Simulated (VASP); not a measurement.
Set up this calculation in VASP 6.6.1, as the native input.

| Item | Value |
| --- | --- |
| Task | electric field gradients |
| Functional | PBEsol |
| Potentials or basis | VASP PAW PBE potentials, release 64 (Al, As) |
| Cutoff | 400 eV |
| k mesh | 11 × 11 × 11 |
| Occupations | fermi-dirac, width 0.05 eV |
| Spin | no spin polarisation |
| Dipole correction | no |
| Further INCAR settings | ALGO = Normal; EDIFF = 1e-08; NBANDS = 11 |

The structure of AlAs lies in POSCAR:

```
AlAs
1.0
    0.0000000000      2.8398033913      2.8398033913
    2.8398033913      0.0000000000      2.8398033913
    2.8398033913      2.8398033913      0.0000000000
Al As
1 1
Direct
    0.0000000000      0.0000000000      0.0000000000
    0.7500000000      0.7500000000      0.7500000000
```

These files were run (other wordings do the same):

INCAR

```
SYSTEM = AlAs
ALGO     = Normal         ! electronic algorithm
EDIFF    = 1E-8           ! SCF threshold, eV
ENCUT    = 400            ! plane-wave cutoff, eV
GGA      = PS             ! functional
GGA_COMPAT= .False.      
ISIF     = 2              ! what is computed and relaxed
ISMEAR   = -1             ! smearing method
LASPH    = .True.         ! aspherical terms in the spheres
LCHARG   = .False.        ! write CHGCAR
LEFG     = .True.       
LREAL    = .False.        ! projectors in reciprocal space
LWAVE    = .False.        ! write WAVECAR
NBANDS   = 11             ! bands
NELM     = 120            ! most SCF steps
PREC     = Accurate       ! precision mode
SIGMA    = 0.05           ! smearing width, eV
```

KPOINTS

```
k-points
0
Gamma
  11 11 11
  0 0 0
```

Potentials or basis: VASP PAW PBE potentials, release 64 (Al, As).

The run is started by

```sh
$ cat potpaw_PBE.64/Al/POTCAR potpaw_PBE.64/As/POTCAR > POTCAR
$ mpirun -np 1 vasp_std > vasp.out
```

It gave:

```json
{
 "Pressure": "0.1 GPa",
 "Band gap on the k mesh": "1.38 eV (least direct gap 1.90 eV)",
 "Largest electric field gradient by atom": "under 0.05 V/Å² on every atom"
}
```

Caveat: the PAW data sets were made with another functional, which shifts forces and pressure a little; an odd mesh through Γ misses points on the zone boundary, where band edges can lie.

It took 19 s on 1 thread of AMD EPYC 7R43 64-Core Processor (Zen 3), with other jobs on the host, peak memory 0.13 GiB.
